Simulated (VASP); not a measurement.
# SnO (P2_1/m) in VASP: single point with PBEsol+D3(BJ)

Aim: the single point of SnO with PBEsol+D3(BJ).

Everything below comes from runs of VASP 6.6.1. Logs are shortened: lines on timing, memory, paths and dates and some standing lists are left out, and cuts for length are marked.

### Step 1. The cell of the first run

The structure is monoclinic, space group P2_1/m (No. 11). The conventional cell has a = 3.771 Å, b = 3.770 Å, c = 4.564 Å, α = 90.00°, β = 91.43°, γ = 90.00°. Within 2.9 Å of Sn (site symmetry m) lie 4 O at 2.19 to 2.24 Å. O (site symmetry m) has 4 Sn at 2.19 to 2.24 Å and 4 O at 2.67 Å within 2.9 Å.

### Step 2. Single point, PBEsol+D3(BJ) (strain +0.0250 x Voigt [0, 0, 0, 1, 0, 0])

Contents of INCAR:

```
PREC     = Accurate       # precision mode
ENCUT    = 600            # plane-wave cutoff, eV
EDIFF    = 1E-6           # SCF threshold, eV
ISMEAR   = 0              # smearing method
SIGMA    = 0.15           # smearing width, eV
LREAL    = F              # projectors in reciprocal space
LASPH    = T              # aspherical terms in the spheres
NELM     = 120            # most SCF steps
ALGO     = Normal         # electronic algorithm
ISIF     = 2              # what is computed and relaxed
LWAVE    = F              # write WAVECAR
LCHARG   = T              # write CHGCAR
GGA      = PS             # functional
IVDW     = 12             # dispersion correction
LELF     = T              # ELF
LVHAR    = T            
NBANDS   = 28             # bands
GGA_COMPAT= F
```

Contents of KPOINTS:

```
Automatic mesh
0
Gamma
  12 12 10
```

Contents of POSCAR:

```
SnO
1.0
    3.7703910616      0.0000000000      0.0000000000
    0.0000000000      3.7703910616      0.0471298883
    0.0000000000      0.0570421286      4.5633702865
Sn O
2 2
Direct
    0.0000000000      0.5000000000      0.2532585894
    0.5000000000      0.0000000000      0.7467414106
    0.0000000000      0.0000000000      0.0000000000
    0.5000000000      0.5000000000      0.0000000000
```

Potentials or basis: VASP PAW PBE potentials, release 64 (Sn_d, O).

Command:

```sh
$ cat potpaw_PBE.64/Sn_d/POTCAR potpaw_PBE.64/O/POTCAR > POTCAR
$ mpirun -np 1 vasp_std > vasp.out
```

OUTCAR:

```text
PREC = Accurate
   ENCUT = 600
   EDIFF = 1E-6
   ISMEAR = 0
   LREAL = F
   LASPH = T
   NELM = 120
   ISIF = 2
   GGA = PS
   IVDW = 12
 IVDW          = 12

 ion  position               nearest neighbor table
   1  0.000  0.500  0.253-   3 2.19   4 2.21   4 2.21   3 2.24   2 3.46   2 3.46   2 3.50   2 3.50
                             2 3.52   2 3.52   2 3.56   2 3.56
   2  0.500  0.000  0.747-   4 2.19   3 2.21   3 2.21   4 2.24   1 3.46   1 3.46   1 3.50   1 3.50
                             1 3.52   1 3.52   1 3.56   1 3.56
   3  0.000  0.000  0.000-   1 2.19   2 2.21   2 2.21   1 2.24
   4  0.500  0.500  0.000-   2 2.19   1 2.21   1 2.21   2 2.24

  LATTYP: Found a simple monoclinic cell.
 ALAT       =     3.7706856119
 B/A-ratio  =     0.9999218842
 C/A-ratio  =     1.2103175007
 COS(beta)  =    -0.0249960944

  Lattice vectors:

 A1 = (   0.0000000000,   3.7703910616,   0.0471298883)
 A2 = (   3.7703910616,   0.0000000000,   0.0000000000)
 A3 = (   0.0000000000,  -0.0570421286,  -4.5633702865)

Analysis of symmetry for initial positions (statically):
=====================================================================
 Subroutine PRICEL returns:
 Original cell was already a primitive cell.

 Routine SETGRP: Setting up the symmetry group for a
 simple monoclinic supercell.

 Subroutine GETGRP returns: Found  4 space group operations
 (whereof  2 operations were pure point group operations)
 out of a pool of  4 trial point group operations.

The static configuration has the point symmetry C_1h.
 The point group associated with its full space group is C_2h.

Analysis of symmetry for dynamics (positions and initial velocities):
=====================================================================
 Subroutine PRICEL returns:
 Original cell was already a primitive cell.

 Routine SETGRP: Setting up the symmetry group for a
 simple monoclinic supercell.

 Subroutine GETGRP returns: Found  4 space group operations
 (whereof  2 operations were pure point group operations)
 out of a pool of  4 trial point group operations.

The dynamic configuration has the point symmetry C_1h.
 The point group associated with its full space group is C_2h.

 Subroutine INISYM returns: Found  4 space group operations
 (whereof  2 operations are pure point group operations),
 and found     1 'primitive' translations

----------------------------------------------------------------------------------------

                                     Primitive cell

  volume of cell :      64.8620

  direct lattice vectors                    reciprocal lattice vectors
     3.770391062  0.000000000  0.000000000     0.265224478  0.000000000  0.000000000
     0.000000000  3.770391062  0.047129888     0.000000000  0.265265925 -0.003315824
     0.000000000  0.057042129  4.563370286     0.000000000 -0.002739632  0.219170528

  length of vectors
     3.770391062  3.770685612  4.563726786     0.265224478  0.265286649  0.219187650

  position of ions in fractional coordinates (direct lattice)
     0.000000000  0.500000000  0.253258589
     0.500000000  0.000000000  0.746741411
     0.000000000  0.000000000  0.000000000
     0.500000000  0.500000000  0.000000000

  ion indices of the primitive-cell ions
   primitive index   ion index
                 1           1
                 2           2
                 3           3
                 4           4

----------------------------------------------------------------------------------------

 KPOINTS: Automatic mesh

Automatic generation of k-mesh.
 Grid dimensions read from file:
 generate k-points for:   12   12   10

 Generating k-lattice:

  Cartesian coordinates                     Fractional coordinates (reciprocal lattice)
     0.022102040  0.000000000  0.000000000     0.083333333  0.000000000  0.000000000
     0.000000000  0.022105494 -0.000276319     0.000000000  0.083333333  0.000000000
     0.000000000 -0.000273963  0.021917053     0.000000000  0.000000000  0.100000000

  Length of vectors
     0.022102040  0.022107221  0.021918765

  Shift w.r.t. Gamma in fractional coordinates (k-lattice)
     0.000000000  0.000000000  0.000000000

 Subroutine IBZKPT returns following result:
 ===========================================

 Found    434 irreducible k-points:

 Following reciprocal coordinates:
            Coordinates               Weight
  0.000000  0.000000  0.000000      1.000000
  0.083333  0.000000  0.000000      2.000000
  0.166667  0.000000  0.000000      2.000000
  0.250000  0.000000  0.000000      2.000000
  0.333333  0.000000  0.000000      2.000000
  0.416667  0.000000  0.000000      2.000000
[... 16 lines left out ...]
  0.083333  0.250000  0.000000      4.000000
  0.166667  0.250000  0.000000      4.000000
 [... further k-points ...]
   k-points           NKPTS =    434   k-points in BZ     NKDIM =    434   number of bands    NBANDS=     28
   number of dos      NEDOS =    301   number of ions     NIONS =      4
   total plane-waves  NPLWV =  32400
   dimension x,y,z NGX =    30 NGY =   30 NGZ =   36
   dimension x,y,z NGXF=    60 NGYF=   60 NGZF=   72
   ions per type =               2   2
   NGX,Y,Z   is equivalent  to a cutoff of  13.23, 13.23, 13.11 a.u.
   NGXF,Y,Z  is equivalent  to a cutoff of  26.46, 26.45, 26.23 a.u.
 SYSTEM =  unknown system
   PREC   = accura    normal or accurate (medium, high low for compatibility)
   ISTART =      0    job   : 0-new  1-cont  2-samecut
   ICHARG =      2    charge: 1-file 2-atom 10-const
   ISPIN  =      1    spin polarized calculation?
   LNONCOLLINEAR =      F non collinear calculations
   LSORBIT =      F    spin-orbit coupling
   LASPH  =      T    aspherical Exc in radial PAW
   ENCUT  =  600.0 eV  44.10 Ry    6.64 a.u.   7.53  7.53  9.11*2*pi/ulx,y,z
   NELM   =    120;   NELMIN=  2; NELMDL= -5     # of ELM steps
   EDIFF  = 0.1E-05   stopping-criterion for ELM
   LREAL  =      F    real-space projection
[... 7 lines left out ...]
   TEBEG  =    0.0;   TEEND  =   0.0 temperature during run
   PSTRESS=    0.0 pullay stress
   NELECT =      40.0000    total number of electrons
   NUPDOWN=      -1.0000    fix difference up-down
   EMIN   =  10.00;   EMAX   =-10.00  energy-range for DOS
   EFERMI =   0.00;   METHOD = LEGACY
   ISMEAR =     0;   SIGMA  =   0.15  broadening in eV -4-tet -1-fermi 0-gaus
   EFERMI_NEDOS =   21; number of points for ismear=-14 and -15
   IALGO  =     38    algorithm
   IMIX   =      4    mixing-type and parameters
     AMIX     =   0.40;   BMIX     =  1.00
     AMIX_MAG =   1.60;   BMIX_MAG =  1.00
  volume/ion in A,a.u.               =      16.22       109.43
  Fermi-wavevector in a.u.,A,eV,Ry     =   1.393471  2.633278 26.419270  1.941762
  Thomas-Fermi vector in A             =   2.517114
   LORBIT       =      0    0 simple, 1 ext, 2 COOP (PROOUT), +10 PAW based schemes
   GGA     = PS    functional components
   LHFCALC =     F    Hartree Fock is set to
   AEXX    =    0.0000 exact exchange contribution
   IVDW    =    12    specifies the selected vdW correction
   LEPSILON=     F    determine dielectric tensor
   LRPA    =     F    only Hartree local field effects (RPA)
 non-spin polarized calculation
 Gauss-broadening in eV      SIGMA  =   0.15
  energy-cutoff  :      600.00
  volume of cell :       64.86
 maximum number of plane-waves:      2193
   NGX = 15   NGY = 15   NGZ = 19

 number of electron      40.0000020 magnetization

 Free energy of the ion-electron system (eV)
  ---------------------------------------------------
  ext. energy  EPLUGINS =         0.00000000
  ---------------------------------------------------
  free energy    TOTEN  =       -24.18321793 eV

  energy without entropy =      -24.17863415  energy(sigma->0) =      -24.18092604

 E-fermi :   7.9730     XC(G=0): -10.9342

 val. band max:        7.9696345494   @ k =   0.0000   0.0833   0.1000
 cond. band min:       7.9898441840   @ k =   0.0000   0.0000   0.0000
 fundamental gap:      0.0202096346
 Fermi energy:         7.9730300627

 k-point     1 :       0.0000    0.0000    0.0000
  band No.  band energies     occupation
      1     -14.0978      2.00000
      2     -13.6311      2.00000
      3     -13.6279      2.00000
      4     -13.5998      2.00000
      5     -13.5700      2.00000
      6     -13.5645      2.00000
[... 20 lines left out ...]
     27      14.5613      0.00000
     28      14.8027      0.00000

 k-point     2 :       0.0833    0.0000    0.0000
  band No.  band energies     occupation
      1     -14.0935      2.00000
      2     -13.6287      2.00000
      3     -13.6265      2.00000
      4     -13.5990      2.00000
      5     -13.5667      2.00000
      6     -13.5644      2.00000
[... 20 lines left out ...]
     27      14.7162      0.00000
     28      15.3670      0.00000

 k-point     3 :       0.1667    0.0000    0.0000
  band No.  band energies     occupation
      1     -14.0811      2.00000
      2     -13.6374      2.00000
      3     -13.6221      2.00000
      4     -13.6124      2.00000
      5     -13.5709      2.00000
      6     -13.5643      2.00000
[... 20 lines left out ...]
     27      14.8341      0.00000
     28      16.7020      0.00000

 k-point     4 :       0.2500    0.0000    0.0000
  band No.  band energies     occupation
      1     -14.0618      2.00000
      2     -13.7243      2.00000
      3     -13.6144      2.00000
      4     -13.6038      2.00000
      5     -13.5704      2.00000
      6     -13.5633      2.00000
[... 578 lines left out ...]
     27      14.9047      0.00000
     28      18.1435      0.00000

 k-point    23 :       0.0833    0.2500    0.0000
  band No.  band energies     occupation
      1     -14.0609      2.00000
      2     -13.7411      2.00000
      3     -13.6216      2.00000
      4     -13.5896      2.00000
      5     -13.5764      2.00000
      6     -13.5640      2.00000
[... 20 lines left out ...]
     27      15.5097      0.00000
     28      17.6191      0.00000

 k-point    24 :       0.1667    0.2500    0.0000
  band No.  band energies     occupation
      1     -14.0577      2.00000
      2     -13.7888      2.00000
      3     -13.6254      2.00000
      4     -13.5761      2.00000
      5     -13.5715      2.00000
      6     -13.5667      2.00000
[... 20 lines left out ...]
     27      16.4314      0.00000
     28      16.5305      0.00000

 [... further k-points ...]

------------------------ aborting loop because EDIFF is reached ----------------------------------------

 Edisp (eV)   -0.93373

 E8    (eV) :    -0.6179

  FORCE on cell =-STRESS in cart. coord.  units (eV):
  Direction    XX          YY          ZZ          XY          YZ          ZX
  --------------------------------------------------------------------------------------
  -------------------------------------------------------------------------------------
  Total       0.07889     0.12600     0.11526     0.00000    -0.65436     0.00000
  in kB       1.94872     3.11248     2.84709     0.00000   -16.16349     0.00000
  external pressure =        2.64 kB  Pullay stress =        0.00 kB

 VOLUME and BASIS-vectors are now :
 -----------------------------------------------------------------------------
  energy-cutoff  :      600.00
  volume of cell :       64.86
      direct lattice vectors                 reciprocal lattice vectors
     3.770391062  0.000000000  0.000000000     0.265224478  0.000000000  0.000000000
     0.000000000  3.770391062  0.047129888     0.000000000  0.265265925 -0.003315824
     0.000000000  0.057042129  4.563370286     0.000000000 -0.002739632  0.219170528

 POSITION                                       TOTAL-FORCE (eV/Angst)
 -----------------------------------------------------------------------------------
      0.00000      1.89964      1.17928         0.000000     -0.147071      0.102755
      1.88520      0.04260      3.40766         0.000000      0.147071     -0.102755
      0.00000      0.00000      0.00000         0.000000      0.104435     -0.007802
      1.88520      1.88520      0.02356         0.000000     -0.104435      0.007802
 -----------------------------------------------------------------------------------
    total drift:                                0.000000      0.000000      0.000000

  FREE ENERGIE OF THE ION-ELECTRON SYSTEM (eV)
  ---------------------------------------------------
  free  energy   TOTEN  =       -25.1169442033 eV

  energy  without entropy=      -25.1123604180  energy(sigma->0) =      -25.11465231
```

Wall time 12 min (1 thread of Oxide Virtual Turin-like, shared host); peak memory 0.77 GiB.

What came out:

```
Free energy                : -25.1169 eV
Pressure                   : 0.3 GPa
Largest force              : 0.179 eV/Å
Band gap on the k mesh     : zero (bands 20 and 21 overlap by 0.47 eV)
Dispersion energy per atom : -0.233 eV
```

Forces on the atoms (eV/Å):
```
Sn   0.000 -0.147  0.103
Sn   0.000  0.147 -0.103
O    0.000  0.104 -0.008
O    0.000 -0.104  0.008
```

Caveat: the cell differs from its parent crystal (strain +0.0250 x Voigt [0, 0, 0, 1, 0, 0]); semilocal functionals underestimate gaps, and a narrow one can read as zero; the PAW data sets were made with another functional, which shifts forces and pressure a little; spin-orbit coupling is left out, which moves the levels of the heavy elements.

The gap in the log of VASP goes by the Fermi energy; the results here count the filled bands.